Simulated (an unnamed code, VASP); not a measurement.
## WC in VASP and in the unnamed code

```xyz
2
Lattice="0.0000 2.1927 2.1927 2.1927 0.0000 2.1927 2.1927 2.1927 0.0000" Properties=species:S:1:pos:R:3 pbc="T T T"
W     0.0000    0.0000   -0.0375
C     2.1927    2.1927    2.1927
```

Change from the starting cell: all W atoms moved +0.037 Å, as atom 1 towards its neighbour atom 2 (C) at 2.193 Å.

Alike in both runs: task single point; functional PBEsol; k mesh 18 × 18 × 18; occupations gaussian, width 0.15 eV; no spin polarisation.

|  | VASP | unnamed code |
| --- | --- | --- |
| version | VASP 6.6.1 | unnamed code |
| potentials or method | VASP PAW PBE potentials, release 64 (W_sv, C) | scalar-relativistic, plane waves, PAW |
| plane-wave cutoff (eV) | 520 | 420 |
| valence electrons in the cell | 18 | 18 |

VASP gave:

```
gap on the k mesh at the Fermi level (eV)                     : none
pressure (GPa)                                                : -8.9
traceless stress, the component that is largest in VASP (GPa) : 0.52
rms of the force components (eV/Å)                            : 0.132
```

Q: What did the unnamed code give for the same quantities?

A: gap on the k mesh at the Fermi level (eV): none; pressure (GPa): -9.9; traceless stress, the component that is largest in VASP (GPa): 0.51; rms of the force components (eV/Å): 0.130.

VASP's potentials were made for PBE, not for PBEsol. Atom by atom the forces differ by 0.002 eV/Å (rms over components). A gap of «none» marks a metal or a gap that the smearing closes. With one functional, cell and mesh, what is left measures potentials, basis and numerics.

Neither program's run includes spin-orbit coupling.

Run times:

|  | VASP | unnamed code |
| --- | --- | --- |
| wall time | not given | 8.1 s |
| run on | 1 core | 1 thread |
| processor | Intel Xeon Platinum 8488C (Sapphire Rapids) | not recorded |
| launch command | `mpirun -np 1 vasp_std > vasp.out` | `dft run input.yaml --threads 1 --pin off --max-ram 1228MiB --backend cpu --events-out ev --progress --plain --runs-dir out` |

Each time is that of a single run on a shared host, so it is rough. A run may also have computed things that aren't shown. The unnamed code was a development build. These times show the scale of the cost.
